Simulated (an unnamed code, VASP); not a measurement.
Rb in VASP and in the unnamed code

```
Rb
1.0
    -2.68596    2.68596    2.68596
     2.68596   -2.68596    2.68596
     2.68596    2.68596   -2.68596
Rb
1
Direct
  0.00000 0.00000 0.00000
```

Alike in both runs: task single point; functional LDA; k mesh 8 × 8 × 8; occupations gaussian, width 0.01 eV; no spin polarisation.

|  | VASP | unnamed code |
| --- | --- | --- |
| version | VASP 6.6.1 | unnamed code |
| potentials or method | VASP PAW LDA potentials, release 64 (Rb_sv), cutoff 520 eV | plane waves (420 eV) with PAW, scalar-relativistic |
| valence electrons in the cell | 9 | 9 |

|  | VASP | unnamed code | unnamed code less VASP |
| --- | --- | --- | --- |
| pressure (GPa) | 0.0 | 0.0 | 0.00 |

LDA's correlation is that of Perdew and Zunger in VASP and of Perdew and Wang (1992) in the unnamed code.

Run times:

- unnamed code: 0.75 s of wall time on 2 threads of an Arm Neoverse V2, started by `dft run input.yaml --threads 2 --pin off --max-ram 5120MiB --backend cpu --events-out ev --progress --plain --runs-dir out`.

Each time is that of a single run on a shared host, so it is rough. A time includes anything else that the run computed. The unnamed code was a development build.
